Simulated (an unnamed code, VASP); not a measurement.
## One calculation of Ag, two programs

File INCAR:

```
  ALGO = Normal
  DIPOL = 0.5 0.5 0.500
  EDIFF = 1E-6
  ENCUT = 520
  GGA = PS
  IDIPOL = 3
  ISIF = 2
  ISMEAR = -1
  LASPH = T
  LCHARG = F
  LDIPOL = T
  LREAL = F
  LWAVE = F
  NBANDS = 36
  NELM = 80
  PREC = Accurate
  SIGMA = 0.1
```

Contents of KPOINTS:

```
k-points
0
Gamma
  13 13 1
```

POSCAR

```
Ag
1.0
    2.8669184167      0.0000000000      0.0000000000
   -1.4334592084      2.4828241794      0.0000000000
    0.0000000000      0.0000000000     25.3633000000
Ag
5
Direct
    0.8333333330      0.1666666670      0.3154160474
    0.1666666670      0.8333333330      0.4077080234
    0.5000000000      0.5000000000      0.5000000000
    0.8333333330      0.1666666670      0.5922919766
    0.1666666670      0.8333333330      0.6845839526
```

Input for the unnamed code:

```yaml
crystal:
  lattice:
    - [2.8669184167, 0.0, 0.0]
    - [-1.4334592084, 2.4828241794, 0.0]
    - [0.0, 0.0, 25.3633]
  atoms:
    - { symbol: Ag, position: [0.833333333, 0.166666667, 0.3154160474] }
    - { symbol: Ag, position: [0.166666667, 0.833333333, 0.4077080234] }
    - { symbol: Ag, position: [0.5, 0.5, 0.5] }
    - { symbol: Ag, position: [0.833333333, 0.166666667, 0.5922919766] }
    - { symbol: Ag, position: [0.166666667, 0.833333333, 0.6845839526] }
kpoints:
  mp_grid: { grid: [13, 13, 1] }
scf:
  occupations: { method: fermi_dirac, width: 0.1 }
hamiltonian:
  xc: pbesol
  pseudopotentials: { kind: all_electron, lapw: { basis_error: 0.001 } }
output:
  forces: true
  stress: true
  eigenvalues: true
  populations: true
  dos: { projected: true, de: 0.2, e_range: [-14, 8] }
efield:
  axis: 3
  amplitude: 0
  dipole_correction: true
```

Alike in both runs: task single point; functional PBEsol; k mesh 13 × 13 × 1; occupations fermi-dirac, width 0.1 eV; no spin polarisation.

|  | VASP | unnamed code |
| --- | --- | --- |
| version | VASP 6.6.1 | unnamed code |
| potentials or method | VASP PAW PBE potentials, release 64 (Ag), cutoff 520 eV | all-electron LAPW, scalar-relativistic |

|  | VASP | unnamed code | unnamed code less VASP |
| --- | --- | --- | --- |
| rms of the force components (eV/Å) | 0.012 | 0.010 | -0.0016 |

VASP's potentials were made for PBE, not for PBEsol. Atom by atom the forces differ by 0.002 eV/Å (rms over components). The unnamed code ran all-electron here, and VASP with PAW potentials.

Time and hardware:

|  | unnamed code | VASP |
| --- | --- | --- |
| wall time | 44 s | not given |
| run on | 2 threads | 1 core |
| processor | Intel Xeon Platinum 8375C (Ice Lake) | Intel Xeon Platinum 8175M (Skylake/Cascade Lake) |
| launch command | `dft run input.yaml --threads 2 --pin off --max-ram 4096MiB --backend cpu --events-out ev --progress --plain --runs-dir out` | `mpirun -np 1 vasp_std > vasp.out` |

Each time is that of a single run on a shared host, so it is rough. A run may also have computed things that aren't shown. The unnamed code was a development build. These times show the scale of the cost.
